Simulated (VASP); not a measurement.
# MgI2 (P-3m1) in VASP: single point with PBE+D3(BJ)

Aim: the single point of MgI2 with PBE+D3(BJ).

All numbers are computed with VASP 6.6.1; they aren't measurements. Logs are shortened: lines on timing, memory, paths and dates and some standing lists are left out, and cuts for length are marked.

## (1) The cell of the first run

Symmetry: P-3m1, No. 164, trigonal system. Conventional cell: a = 4.154 Å, b = 4.154 Å, c = 6.862 Å, α = 90.00°, β = 90.00°, γ = 120.00°. Mg (site symmetry -3m) has 6 I at 2.92 Å within 3.8 Å. Within 3.8 Å of I (site symmetry 3m) lie 3 Mg at 2.92 Å.

## (2) Single point, PBE+D3(BJ)

The input, INCAR:

```
PREC = Accurate
ENCUT = 600
EDIFF = 1E-6
ISMEAR = 0
SIGMA = 0.1
LREAL = False
LASPH = True
NELM = 120
ALGO = Normal
ISIF = 2
LWAVE = False
LCHARG = True
GGA = PE
IVDW = 12
LELF = True
LVHAR = True
NBANDS = 15
GGA_COMPAT = False
```

The input, KPOINTS:

```
regular mesh
0
Gamma
  6 6 4
```

The input, POSCAR:

```
MgI2
1.0
    4.1537000000      0.0000000000      0.0000000000
   -2.0768500000      3.5972097197      0.0000000000
    0.0000000000      0.0000000000      6.8620000000
Mg I
1 2
Direct
    0.0000000000      0.0000000000      0.0000000000
    0.3333333333      0.6666666667      0.7576300000
    0.6666666667      0.3333333333      0.2423700000
```

Potentials or basis: VASP PAW PBE potentials, release 64 (Mg, I).

On the command line:

```
cat potpaw_PBE.64/Mg/POTCAR potpaw_PBE.64/I/POTCAR > POTCAR
mpirun -np 1 vasp_std > vasp.out
```

OUTCAR:

```text
PREC = Accurate
   ENCUT = 600
   EDIFF = 1E-6
   ISMEAR = 0
   LREAL = False
   LASPH = True
   NELM = 120
   ISIF = 2
   GGA = PE
   IVDW = 12
 IVDW          = 12

 ion  position               nearest neighbor table
   1  0.000  0.000  0.000-   2 2.92   3 2.92   3 2.92   2 2.92   3 2.92   2 2.92
   2  0.333  0.667  0.758-   1 2.92   1 2.92   1 2.92
   3  0.667  0.333  0.242-   1 2.92   1 2.92   1 2.92

  LATTYP: Found a hexagonal cell.
 ALAT       =     4.1537000000
 C/A-ratio  =     1.6520210896

  Lattice vectors:

 A1 = (   4.1537000000,   0.0000000000,   0.0000000000)
 A2 = (  -2.0768500000,   3.5972097197,   0.0000000000)
 A3 = (   0.0000000000,   0.0000000000,   6.8620000000)

Analysis of symmetry for initial positions (statically):
=====================================================================
 Subroutine PRICEL returns:
 Original cell was already a primitive cell.

 Routine SETGRP: Setting up the symmetry group for a
 hexagonal supercell.

 Subroutine GETGRP returns: Found 12 space group operations
 (whereof 12 operations were pure point group operations)
 out of a pool of 24 trial point group operations.

The static configuration has the point symmetry D_3d.

Analysis of symmetry for dynamics (positions and initial velocities):
=====================================================================
 Subroutine PRICEL returns:
 Original cell was already a primitive cell.

 Routine SETGRP: Setting up the symmetry group for a
 hexagonal supercell.

 Subroutine GETGRP returns: Found 12 space group operations
 (whereof 12 operations were pure point group operations)
 out of a pool of 24 trial point group operations.

The dynamic configuration has the point symmetry D_3d.

 Subroutine INISYM returns: Found 12 space group operations
 (whereof 12 operations are pure point group operations),
 and found     1 'primitive' translations

----------------------------------------------------------------------------------------

                                     Primitive cell

  volume of cell :     102.5302

  direct lattice vectors                    reciprocal lattice vectors
     4.153700000  0.000000000  0.000000000     0.240749212  0.138996622  0.000000000
    -2.076850000  3.597209720  0.000000000     0.000000000  0.277993244  0.000000000
     0.000000000  0.000000000  6.862000000     0.000000000  0.000000000  0.145730108

  length of vectors
     4.153700000  4.153700000  6.862000000     0.277993244  0.277993244  0.145730108

  position of ions in fractional coordinates (direct lattice)
     0.000000000  0.000000000  0.000000000
     0.333333333  0.666666667  0.757630000
     0.666666667  0.333333333  0.242370000

  ion indices of the primitive-cell ions
   primitive index   ion index
                 1           1
                 2           2
                 3           3

----------------------------------------------------------------------------------------

 KPOINTS: regular mesh

Automatic generation of k-mesh.
 Grid dimensions read from file:
 generate k-points for:    6    6    4

 Generating k-lattice:

  Cartesian coordinates                     Fractional coordinates (reciprocal lattice)
     0.040124869  0.023166104  0.000000000     0.166666667  0.000000000  0.000000000
     0.000000000  0.046332207  0.000000000     0.000000000  0.166666667  0.000000000
     0.000000000  0.000000000  0.036432527     0.000000000  0.000000000  0.250000000

  Length of vectors
     0.046332207  0.046332207  0.036432527

  Shift w.r.t. Gamma in fractional coordinates (k-lattice)
     0.000000000  0.000000000  0.000000000

 Subroutine IBZKPT returns following result:
 ===========================================

 Found     24 irreducible k-points:

 Following reciprocal coordinates:
            Coordinates               Weight
  0.000000  0.000000  0.000000      1.000000
  0.166667 -0.000000  0.000000      6.000000
  0.333333  0.000000  0.000000      6.000000
  0.500000 -0.000000  0.000000      3.000000
  0.166667  0.166667  0.000000      6.000000
  0.333333  0.166667  0.000000     12.000000
[... 16 lines left out ...]
  0.333333  0.166667  0.500000     12.000000
  0.333333  0.333333  0.500000      2.000000
   k-points           NKPTS =     24   k-points in BZ     NKDIM =     24   number of bands    NBANDS=     15
   number of dos      NEDOS =    301   number of ions     NIONS =      3
   total plane-waves  NPLWV =  72576
   dimension x,y,z NGX =    36 NGY =   36 NGZ =   56
   dimension x,y,z NGXF=    72 NGYF=   72 NGZF=  112
   ions per type =               1   2
   NGX,Y,Z   is equivalent  to a cutoff of  14.41, 14.41, 13.57 a.u.
   NGXF,Y,Z  is equivalent  to a cutoff of  28.82, 28.82, 27.13 a.u.
 SYSTEM =  unknown system
   PREC   = accura    normal or accurate (medium, high low for compatibility)
   ISTART =      0    job   : 0-new  1-cont  2-samecut
   ICHARG =      2    charge: 1-file 2-atom 10-const
   ISPIN  =      1    spin polarized calculation?
   LNONCOLLINEAR =      F non collinear calculations
   LSORBIT =      F    spin-orbit coupling
   LASPH  =      T    aspherical Exc in radial PAW
   ENCUT  =  600.0 eV  44.10 Ry    6.64 a.u.   8.30  8.30 13.71*2*pi/ulx,y,z
   NELM   =    120;   NELMIN=  2; NELMDL= -5     # of ELM steps
   EDIFF  = 0.1E-05   stopping-criterion for ELM
   LREAL  =      F    real-space projection
   EDIFFG = 0.1E-04   stopping-criterion for IOM
   NSW    =      0    number of steps for IOM
   IBRION =     -1    ionic relax: 0-MD 1-quasi-New 2-CG
   NFREE  =      0    steps in history (QN), initial steepest desc. (CG)
   ISIF   =      2    stress and relaxation
   ISYM   =      2    0-nonsym 1-usesym 2-fastsym
   POTIM  = 0.5000    time-step for ionic-motion
   TEBEG  =    0.0;   TEEND  =   0.0 temperature during run
   PSTRESS=    0.0 pullay stress
   NELECT =      16.0000    total number of electrons
   NUPDOWN=      -1.0000    fix difference up-down
   EMIN   =  10.00;   EMAX   =-10.00  energy-range for DOS
   EFERMI =   0.00;   METHOD = LEGACY
   ISMEAR =     0;   SIGMA  =   0.10  broadening in eV -4-tet -1-fermi 0-gaus
   EFERMI_NEDOS =   21; number of points for ismear=-14 and -15
   IALGO  =     38    algorithm
   IMIX   =      4    mixing-type and parameters
     AMIX     =   0.40;   BMIX     =  1.00
     AMIX_MAG =   1.60;   BMIX_MAG =  1.00
  volume/ion in A,a.u.               =      34.18       230.64
  Fermi-wavevector in a.u.,A,eV,Ry     =   0.881382  1.665571 10.569477  0.776835
  Thomas-Fermi vector in A             =   2.001871
   LORBIT       =      0    0 simple, 1 ext, 2 COOP (PROOUT), +10 PAW based schemes
   GGA     = PE    functional components
   LHFCALC =     F    Hartree Fock is set to
   AEXX    =    0.0000 exact exchange contribution
   IVDW    =    12    specifies the selected vdW correction
   LEPSILON=     F    determine dielectric tensor
   LRPA    =     F    only Hartree local field effects (RPA)
 non-spin polarized calculation
 Gauss-broadening in eV      SIGMA  =   0.10
  energy-cutoff  :      600.00
  volume of cell :      102.53
 maximum number of plane-waves:      3448
 NGX is ok and might be reduce to    36

 number of electron      16.0000001 magnetization

 Free energy of the ion-electron system (eV)
  ---------------------------------------------------
  ext. energy  EPLUGINS =         0.00000000
  ---------------------------------------------------
  free energy    TOTEN  =        -7.69557958 eV

  energy without entropy =       -7.69557958  energy(sigma->0) =       -7.69557958

 E-fermi :   2.7308     XC(G=0):  -8.2138

 val. band max:        2.3269487631   @ k =   0.0000   0.0000   0.0000
 cond. band min:       5.8332678933   @ k =   0.5000  -0.0000   0.2500
 fundamental gap:      3.5063191301
 Fermi energy:         2.7307938956

 k-point     1 :       0.0000    0.0000    0.0000
  band No.  band energies     occupation
      1      -9.7686      2.00000
      2      -9.0521      2.00000
      3      -1.2267      2.00000
      4       1.8505      2.00000
      5       1.8505      2.00000
      6       2.2345      2.00000
      7       2.2345      2.00000
      8       2.3269      2.00000
      9       6.0134      0.00000
     10       7.0758      0.00000
     11       8.9964      0.00000
     12       8.9964      0.00000
     13       9.7941      0.00000
     14      10.4542      0.00000
     15      10.4542      0.00000

 k-point     2 :       0.1667   -0.0000    0.0000
  band No.  band energies     occupation
      1      -9.6272      2.00000
      2      -8.9811      2.00000
      3      -1.0334      2.00000
      4       0.8624      2.00000
      5       1.3824      2.00000
      6       1.5398      2.00000
      7       2.1802      2.00000
      8       2.2257      2.00000
      9       6.8840      0.00000
     10       7.7068      0.00000
     11       8.5095      0.00000
     12       9.3630      0.00000
     13       9.5111      0.00000
     14      10.3114      0.00000
     15      10.8427      0.00000

 k-point     3 :       0.3333    0.0000    0.0000
  band No.  band energies     occupation
      1      -9.2896      2.00000
      2      -8.8572      2.00000
      3      -0.8665      2.00000
      4      -0.2889      2.00000
      5       0.3563      2.00000
      6       1.0990      2.00000
      7       1.8400      2.00000
      8       1.9696      2.00000
      9       6.3614      0.00000
     10       7.7817      0.00000
     11       8.2411      0.00000
     12       9.3977      0.00000
     13       9.9207      0.00000
     14      11.0511      0.00000
     15      11.3822      0.00000
[... 343 lines left out ...]
 k-point    23 :       0.3333    0.1667    0.5000
  band No.  band energies     occupation
      1      -9.0057      2.00000
      2      -8.8908      2.00000
      3      -1.1271      2.00000
      4      -0.6545      2.00000
      5       0.3634      2.00000
      6       0.7644      2.00000
      7       1.6068      2.00000
      8       1.7377      2.00000
      9       6.6016      0.00000
     10       7.9109      0.00000
     11       8.5725      0.00000
     12       9.2014      0.00000
     13       9.4203      0.00000
     14      10.6009      0.00000
     15      11.5153      0.00000

 k-point    24 :       0.3333    0.3333    0.5000
  band No.  band energies     occupation
      1      -8.8800      2.00000
      2      -8.8800      2.00000
      3      -0.8662      2.00000
      4      -0.4619      2.00000
      5      -0.4619      2.00000
      6       0.0977      2.00000
      7       1.7707      2.00000
      8       1.7707      2.00000
      9       7.1294      0.00000
     10       8.0910      0.00000
     11       8.0910      0.00000
     12       9.6620      0.00000
     13      10.6253      0.00000
     14      10.8806      0.00000
     15      11.1143      0.00000

------------------------ aborting loop because EDIFF is reached ----------------------------------------

 Edisp (eV)   -0.92788

 E8    (eV) :    -0.4152

  FORCE on cell =-STRESS in cart. coord.  units (eV):
  Direction    XX          YY          ZZ          XY          YZ          ZX
  --------------------------------------------------------------------------------------
  -------------------------------------------------------------------------------------
  Total      -0.27447    -0.27447    -0.04493    -0.00000    -0.00000     0.00000
  in kB      -4.28903    -4.28903    -0.70209    -0.00000    -0.00000     0.00000
  external pressure =       -3.09 kB  Pullay stress =        0.00 kB

 VOLUME and BASIS-vectors are now :
 -----------------------------------------------------------------------------
  energy-cutoff  :      600.00
  volume of cell :      102.53
      direct lattice vectors                 reciprocal lattice vectors
     4.153700000  0.000000000  0.000000000     0.240749212  0.138996622  0.000000000
    -2.076850000  3.597209720  0.000000000     0.000000000  0.277993244  0.000000000
     0.000000000  0.000000000  6.862000000     0.000000000  0.000000000  0.145730108

 POSITION                                       TOTAL-FORCE (eV/Angst)
 -----------------------------------------------------------------------------------
      0.00000      0.00000      0.00000         0.000000      0.000000      0.000000
     -0.00000      2.39814      5.19886         0.000000     -0.000000     -0.028584
      2.07685      1.19907      1.66314        -0.000000      0.000000      0.028584
 -----------------------------------------------------------------------------------
    total drift:                               -0.000000      0.000000     -0.000000

  FREE ENERGIE OF THE ION-ELECTRON SYSTEM (eV)
  ---------------------------------------------------
  free  energy   TOTEN  =        -8.6234633428 eV

  energy  without entropy=       -8.6234633428  energy(sigma->0) =       -8.62346334
```

Wall time 51 s (1 thread of Intel Xeon 8481C, shared host); peak memory 0.27 GiB.

Results:

```yaml
Free_energy: -8.6235 eV
Pressure: -0.3 GPa
Largest_force: 0.029 eV/Å
Band_gap_on_the_k_mesh: 3.51 eV (least direct gap 3.69 eV)
Dispersion_energy_per_atom: -0.309 eV
```

Forces in eV/Å, atoms in the order of the input:
```
Mg   0.000  0.000  0.000
I    0.000  0.000 -0.029
I    0.000  0.000  0.029
```

Stress tensor (GPa, compression positive):
```
-0.43  0.00  0.00
 0.00 -0.43  0.00
 0.00  0.00 -0.07
```

Levels at points of the mesh, in eV from the valence-band top:
| k point | band 5 | band 6 | band 7 | band 8 | band 9 | band 10 | band 11 | band 12 |
| --- | --- | --- | --- | --- | --- | --- | --- | --- |
| (0.00, 0.00, 0.00) | -0.48 | -0.09 | -0.09 | 0.00 | 3.69 | 4.75 | 6.67 | 6.67 |
| (0.50, 0.00, 0.00) | -1.88 | -1.41 | -0.92 | -0.47 | 3.61 | 5.31 | 5.50 | 6.93 |
| (0.00, 0.00, 0.50) | -0.38 | -0.38 | -0.20 | -0.20 | 4.63 | 4.84 | 6.49 | 6.49 |
| (0.50, 0.00, 0.50) | -1.24 | -1.14 | -0.81 | -0.71 | 3.52 | 5.20 | 5.67 | 6.06 |

Caveat: spin-orbit coupling is left out, which moves the levels of the heavy elements.
